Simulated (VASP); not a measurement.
Input of a VASP 6.6.1 run:

POSCAR

```
CdS
1.0
    0.0000000000      2.9394955286      2.9394955286
    2.9394955286      0.0000000000      2.9394955286
    2.9394955286      2.9394955286      0.0000000000
Cd S
1 1
Direct
    0.0000000000      0.0000000000      0.0000000000
    0.2500000000      0.2500000000      0.2500000000
```

The input INCAR.step1:

```
  ALGO = Normal
  EDIFF = 1E-5
  ENCUT = 550
  GGA = PE
  GGA_COMPAT = F
  ISMEAR = 0
  LASPH = T
  LCHARG = F
  LREAL = F
  LWAVE = T
  NBANDS = 16
  NELM = 120
  PREC = Accurate
  SIGMA = 0.01
```

INCAR.step2

```
  ALGO = Normal
  EDIFF = 1E-6
  ENCUT = 550
  GGA_COMPAT = F
  ISIF = 2
  ISMEAR = 0
  ISTART = 1
  LASPH = T
  LCHARG = F
  LMIXTAU = T
  LREAL = F
  LWAVE = F
  METAGGA = R2SCAN
  NBANDS = 16
  NELM = 120
  PREC = Accurate
  SIGMA = 0.01
```

Contents of KPOINTS:

```
k-points
0
Gamma
  8 8 8
```

Potentials or basis: VASP PAW PBE potentials, release 64 (Cd, S).

The run is started by

```sh
$ cat potpaw_PBE.64/Cd/POTCAR potpaw_PBE.64/S/POTCAR > POTCAR
$ cp INCAR.step1 INCAR
$ mpirun -np 1 vasp_std > vasp.out
$ cp INCAR.step2 INCAR
$ mpirun -np 1 vasp_std > vasp.out
```

Problem. What does it give for the band gap on the k mesh?

Solution. 1.54 eV.

Problem. What does it give for the pressure?

Solution. 0.3 GPa.

Caveat: the PAW data sets were made with another functional, which shifts forces and pressure a little.

Cost: the r2SCAN single point behind this (2 atoms in its input) took 65 s (wall time) on one MPI rank of Intel Xeon 8481C. The host was shared, so the time is rough.
